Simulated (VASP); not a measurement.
# MgO (Fm-3m) in VASP: settings compared

Aim: see how the results for MgO move with the level of theory and the settings. Levels: PBE-based global hybrid with 5 % exact exchange, PBE-based global hybrid with 20 % exact exchange, PBE-based global hybrid with 35 % exact exchange. Tasks: single point.

Everything below comes from runs of VASP 6.6.1. Logs are shortened: lines on timing, memory, paths and dates and some standing lists are left out, and cuts for length are marked.

## 1. The cell of the first run

Symmetry: Fm-3m, No. 225, cubic system. Conventional cell: a = 4.217 Å, b = 4.217 Å, c = 4.217 Å, α = 90.00°, β = 90.00°, γ = 90.00°. Within 2.8 Å of Mg (site symmetry m-3m) lie 6 O at 2.11 Å. Within 2.8 Å of O (site symmetry m-3m) lie 6 Mg at 2.11 Å.

## 2. Single point, PBE-based global hybrid with 5 % exact exchange

The input, POSCAR:

```
MgO
1.0
    0.0000000000      2.1085000000      2.1085000000
    2.1085000000      0.0000000000      2.1085000000
    2.1085000000      2.1085000000      0.0000000000
Mg O
1 1
Direct
    0.0000000000      0.0000000000      0.0000000000
    0.5000000000      0.5000000000      0.5000000000
```

The input, INCAR.step1:

```
SYSTEM = MgO
  ALGO = Normal
  EDIFF = 1E-5
  ENCUT = 520
  GGA = PE
  GGA_COMPAT = .FALSE.
  ISIF = 2
  ISMEAR = 0
  LASPH = .TRUE.
  LREAL = .FALSE.
  LWAVE = .TRUE.
  NBANDS = 11
  NELM = 120
  PREC = Accurate
  SIGMA = 0.01
```

The input, INCAR.step2:

```
SYSTEM = MgO
  AEXX = 0.05
  ALGO = Normal
  EDIFF = 1E-6
  ENCUT = 520
  GGA = PE
  GGA_COMPAT = .FALSE.
  ISIF = 2
  ISMEAR = 0
  ISTART = 1
  LASPH = .TRUE.
  LCHARG = .TRUE.
  LELF = .TRUE.
  LHFCALC = .TRUE.
  LREAL = .FALSE.
  LVHAR = .TRUE.
  LWAVE = .FALSE.
  NBANDS = 11
  NELM = 120
  PREC = Accurate
  PRECFOCK = Normal
  SIGMA = 0.01
```

The input, KPOINTS:

```
k-points
0
G
  4 4 4
  0 0 0
```

Potentials or basis: VASP PAW PBE potentials, release 64 (Mg, O).

Started as:

```
$ cat potpaw_PBE.64/Mg/POTCAR potpaw_PBE.64/O/POTCAR > POTCAR
$ cp INCAR.step1 INCAR
$ mpirun -np 1 vasp_std > vasp.out
$ cp INCAR.step2 INCAR
$ mpirun -np 1 vasp_std > vasp.out
```

OUTCAR:

```text
SYSTEM = MgO
   AEXX = 0.05
   EDIFF = 1E-6
   ENCUT = 520
   GGA = PE
   ISIF = 2
   ISMEAR = 0
   ISTART = 1
   LASPH = .TRUE.
   LHFCALC = .TRUE.
   LREAL = .FALSE.
   NELM = 120
   PREC = Accurate
   PRECFOCK = Normal

 ion  position               nearest neighbor table
   1  0.000  0.000  0.000-   2 2.11   2 2.11   2 2.11   2 2.11   2 2.11   2 2.11
   2  0.500  0.500  0.500-   1 2.11   1 2.11   1 2.11   1 2.11   1 2.11   1 2.11

  LATTYP: Found a face centered cubic cell.
 ALAT       =     4.2170000000

  Lattice vectors:

 A1 = (   0.0000000000,   2.1085000000,   2.1085000000)
 A2 = (   2.1085000000,   0.0000000000,   2.1085000000)
 A3 = (   2.1085000000,   2.1085000000,   0.0000000000)

Analysis of symmetry for initial positions (statically):
=====================================================================
 Subroutine PRICEL returns:
 Original cell was already a primitive cell.

 Routine SETGRP: Setting up the symmetry group for a
 face centered cubic supercell.

 Subroutine GETGRP returns: Found 48 space group operations
 (whereof 48 operations were pure point group operations)
 out of a pool of 48 trial point group operations.

The static configuration has the point symmetry O_h .

Analysis of symmetry for dynamics (positions and initial velocities):
=====================================================================
 Subroutine PRICEL returns:
 Original cell was already a primitive cell.

 Routine SETGRP: Setting up the symmetry group for a
 face centered cubic supercell.

 Subroutine GETGRP returns: Found 48 space group operations
 (whereof 48 operations were pure point group operations)
 out of a pool of 48 trial point group operations.

The dynamic configuration has the point symmetry O_h .

 Subroutine INISYM returns: Found 48 space group operations
 (whereof 48 operations are pure point group operations),
 and found     1 'primitive' translations

----------------------------------------------------------------------------------------

                                     Primitive cell

  volume of cell :      18.7478

  direct lattice vectors                    reciprocal lattice vectors
     0.000000000  2.108500000  2.108500000    -0.237135404  0.237135404  0.237135404
     2.108500000  0.000000000  2.108500000     0.237135404 -0.237135404  0.237135404
     2.108500000  2.108500000  0.000000000     0.237135404  0.237135404 -0.237135404

  length of vectors
     2.981869296  2.981869296  2.981869296     0.410730569  0.410730569  0.410730569

  position of ions in fractional coordinates (direct lattice)
     0.000000000  0.000000000  0.000000000
     0.500000000  0.500000000  0.500000000

  ion indices of the primitive-cell ions
   primitive index   ion index
                 1           1
[... 78 lines left out ...]
  Fermi-wavevector in a.u.,A,eV,Ry     =   1.232503  2.329092 20.668107  1.519063
  Thomas-Fermi vector in A             =   2.367270
   LORBIT       =      0    0 simple, 1 ext, 2 COOP (PROOUT), +10 PAW based schemes
   GGA     = PE    functional components
   LHFCALC =     T    Hartree Fock is set to
   PRECFOCK=normal    Normal, Fast or Accurate (Low or Medium for compatibility)
   ENCUT4O =  -1.0   cutoff for four orbital integrals eV
   NKREDX  =     1    reduce k-point grid by
   NKREDY  =     1    reduce k-point grid by
   NKREDZ  =     1    reduce k-point grid by
   AEXX    =    0.0500 exact exchange contribution
   HFSCREEN=    0.0000 screening length (either q_TF or 0.3 A-1)
   HFSCREENC=   0.0000 screening length for correlation (either q_TF or 0.3 A-1)
   ENCUTFOCK=  -1.0 apply spherical cutoff to Coloumb kernel
   IVDW    =     0    specifies the selected vdW correction
   LEPSILON=     F    determine dielectric tensor
   LRPA    =     F    only Hartree local field effects (RPA)
 non-spin polarized calculation
 Gauss-broadening in eV      SIGMA  =   0.01
  energy-cutoff  :      520.00
  volume of cell :       18.75
 maximum number of plane-waves:       531
 NGX is ok and might be reduce to    24

 number of electron       8.0000005 magnetization

 Free energy of the ion-electron system (eV)
  ---------------------------------------------------
  ext. energy  EPLUGINS =         0.00000000
  ---------------------------------------------------
  free energy    TOTEN  =       -12.47039064 eV

  energy without entropy =      -12.47039064  energy(sigma->0) =      -12.47039064

 E-fermi :   2.9020     XC(G=0): -10.5825

 val. band max:        2.8454756167   @ k =   0.0000   0.0000   0.0000
 cond. band min:       8.0272097605   @ k =   0.0000   0.0000   0.0000
 fundamental gap:      5.1817341438
 Fermi energy:         2.9020242232

 k-point     1 :       0.0000    0.0000    0.0000
  band No.  band energies     occupation
      1     -14.7166      2.00000
      2       2.8455      2.00000
      3       2.8455      2.00000
      4       2.8455      2.00000
      5       8.0272      0.00000
      6      19.1628      0.00000
      7      19.1628      0.00000
      8      19.1628      0.00000
      9      23.0679      0.00000
     10      24.8765      0.00000
     11      24.8765      0.00000
[... 85 lines left out ...]
 k-point     8 :      -0.2500    0.5000    0.2500
  band No.  band energies     occupation
      1     -13.1130      2.00000
      2      -0.1475      2.00000
      3      -0.1475      2.00000
      4       1.0539      2.00000
      5      15.0232      0.00000
      6      15.0232      0.00000
      7      15.5253      0.00000
      8      18.8799      0.00000
      9      25.3519      0.00000
     10      25.3519      0.00000
     11      29.7349      0.00000

------------------------ aborting loop because EDIFF is reached ----------------------------------------

  FORCE on cell =-STRESS in cart. coord.  units (eV):
  Direction    XX          YY          ZZ          XY          YZ          ZX
  --------------------------------------------------------------------------------------
  -------------------------------------------------------------------------------------
  Total        0.2648074      0.2648074      0.2648074      0.0000000      0.0000000     -0.0000000
  in kB       22.6302740     22.6302740     22.6302740      0.0000000      0.0000000     -0.0000000
  external PRESSURE =      22.6302740 kB  Pullay stress =       0.0000000 kB

 VOLUME and BASIS-vectors are now :
 -----------------------------------------------------------------------------
  energy-cutoff  :      520.00
  volume of cell :       18.75
      direct lattice vectors                 reciprocal lattice vectors
     0.000000000  2.108500000  2.108500000    -0.237135404  0.237135404  0.237135404
     2.108500000  0.000000000  2.108500000     0.237135404 -0.237135404  0.237135404
     2.108500000  2.108500000  0.000000000     0.237135404  0.237135404 -0.237135404

 POSITION                                       TOTAL-FORCE (eV/Angst)
 -----------------------------------------------------------------------------------
      0.00000      0.00000      0.00000         0.000000      0.000000     -0.000000
      2.10850      2.10850      2.10850        -0.000000     -0.000000      0.000000
 -----------------------------------------------------------------------------------
    total drift:                               -0.000000     -0.000000      0.000000

  FREE ENERGIE OF THE ION-ELECTRON SYSTEM (eV)
  ---------------------------------------------------
  free  energy   TOTEN  =       -12.4703906359 eV

  energy  without entropy=      -12.4703906359  energy(sigma->0) =      -12.47039064
```

It took 93 s on 1 thread of Intel Xeon 8259CL, shared host; peak memory 0.15 GiB.

What came out:

- Free energy: -12.4704 eV
- Pressure: 2.3 GPa
- Band gap on the k mesh: 5.18 eV

Caveat: the k points lie up to 0.65 Å⁻¹ apart; the PAW data sets were made with another functional, which shifts forces and pressure a little.

## 3. Single point, PBE-based global hybrid with 20 % exact exchange

POSCAR is that of step 2.

The input, INCAR.step1:

```
SYSTEM = MgO
ALGO     = Normal         ! electronic algorithm
EDIFF    = 1E-5           ! SCF threshold, eV
ENCUT    = 520            ! plane-wave cutoff, eV
GGA      = PE             ! functional
GGA_COMPAT= .False.      
ISIF     = 2              ! what is computed and relaxed
ISMEAR   = 0              ! smearing method
LASPH    = .True.         ! aspherical terms in the spheres
LCHARG   = .False.        ! write CHGCAR
LREAL    = .False.        ! projectors in reciprocal space
LWAVE    = .True.         ! write WAVECAR
NBANDS   = 11             ! bands
NELM     = 120            ! most SCF steps
PREC     = Accurate       ! precision mode
SIGMA    = 0.01           ! smearing width, eV
```

The input, INCAR.step2:

```
SYSTEM = MgO
AEXX     = 0.2            ! exact-exchange fraction
ALGO     = Normal         ! electronic algorithm
EDIFF    = 1E-6           ! SCF threshold, eV
ENCUT    = 520            ! plane-wave cutoff, eV
GGA      = PE             ! functional
GGA_COMPAT= .False.      
ISIF     = 2              ! what is computed and relaxed
ISMEAR   = 0              ! smearing method
ISTART   = 1            
LASPH    = .True.         ! aspherical terms in the spheres
LCHARG   = .False.        ! write CHGCAR
LHFCALC  = .True.         ! exact exchange
LREAL    = .False.        ! projectors in reciprocal space
LWAVE    = .False.        ! write WAVECAR
NBANDS   = 11             ! bands
NELM     = 120            ! most SCF steps
PREC     = Accurate       ! precision mode
PRECFOCK = Normal       
SIGMA    = 0.01           ! smearing width, eV
```

The input, KPOINTS:

```
k-points
0
Gamma
  4 4 4
  0 0 0
```

Potentials or basis: VASP PAW PBE potentials, release 64 (Mg, O).

Started as:

```
$ cat potpaw_PBE.64/Mg/POTCAR potpaw_PBE.64/O/POTCAR > POTCAR
$ cp INCAR.step1 INCAR
$ mpirun -np 1 vasp_std > vasp.out
$ cp INCAR.step2 INCAR
$ mpirun -np 1 vasp_std > vasp.out
```

Run time: 2 min. Hardware: 1 thread of Intel Xeon 8259CL, shared host; peak memory 0.15 GiB.

The run converged. Its results:

```
Free energy            : -14.2142 eV
Pressure               : -1.1 GPa
Band gap on the k mesh : 6.70 eV
```

Levels at points of the mesh, in eV from the valence-band top:
| k point | band 1 | band 2 | band 3 | band 4 | band 5 | band 6 | band 7 | band 8 |
| --- | --- | --- | --- | --- | --- | --- | --- | --- |
| (0.00, 0.00, 0.00) | -18.50 | 0.00 | 0.00 | 0.00 | 6.70 | 17.98 | 17.98 | 17.98 |
| (0.50, 0.00, 0.00) | -17.17 | -4.86 | -0.70 | -0.70 | 9.92 | 15.01 | 18.52 | 18.52 |
| (0.50, 0.50, 0.00) | -16.90 | -4.32 | -1.44 | -1.44 | 11.12 | 12.07 | 15.51 | 21.48 |

Caveat: the k points lie up to 0.65 Å⁻¹ apart; the PAW data sets were made with another functional, which shifts forces and pressure a little.

(Part 1 of 2 ends here.)
